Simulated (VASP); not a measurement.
Here is a VASP 6.6.1 calculation.

File INCAR:

```
PREC = Accurate ; ENCUT = 520
EDIFF = 1E-6 ; ISMEAR = 0
SIGMA = 0.05 ; LREAL = F
LASPH = T ; NELM = 150
ALGO = Normal ; ISIF = 2
LWAVE = F ; LCHARG = F
ISPIN = 2 ; MAGMOM = 0 0 0 0 0 0 0 0 2
LORBIT = 11 ; LDIPOL = T
IDIPOL = 3 ; DIPOL = 0.5 0.5 0.317
GGA = PE ; IVDW = 12
NBANDS = 33
```

Contents of KPOINTS:

```
regular mesh
0
Gamma
  7 4 1
```

Contents of POSCAR:

```
Si8O
1.0
    3.8155170162      0.0000000000      0.0000000000
    0.0000000000      6.3129357571      0.0000000000
    0.0000000000      0.0000000000     21.2318711493
Si O
8 1
Direct
    0.0000000000      0.9369021391      0.1883960190
    0.0000000000      0.5630978609      0.1883960190
    0.5000000000      0.4369021391      0.2402729770
    0.5000000000      0.0630978609      0.2402729770
    0.5000000000      0.9332664458      0.3446595289
    0.5000000000      0.5667335542      0.3446595289
    0.0000000000      0.4266292824      0.3877129383
    0.0000000000      0.0733707176      0.3877129383
    0.0000000000      1.0932959490      0.5290099526
```

Potentials or basis: VASP PAW PBE potentials, release 64 (Si, O).

The run is started by

```console
$ cat potpaw_PBE.64/Si/POTCAR potpaw_PBE.64/O/POTCAR > POTCAR
$ mpirun -np 1 vasp_std > vasp.out
```

Task: What does it give for the site moments?

Result: Si -0.02, -0.01, -0.00 (each value once); O +1.31 μB.

Task: What does it give for the dispersion energy per atom?

Result: -0.239 eV.

Task: What does it give for the largest force?

Result: 1.060 eV/Å.

Forces in eV/Å, atoms in the order of the input:
```
Si   0.000 -0.701  0.555
Si   0.000  0.718  0.609
Si   0.000 -0.030 -0.638
Si   0.000  0.039 -0.573
Si   0.000 -0.103  0.052
Si   0.000 -0.049  0.049
Si   0.000  0.302  0.045
Si   0.000 -0.099  0.957
O    0.000 -0.077 -1.057
```

The PBE+D3(BJ) single point behind this (9 atoms in its input) took 11 min of wall time on one MPI rank of Intel Xeon 6975P-C (Granite Rapids). The host was shared with other jobs.
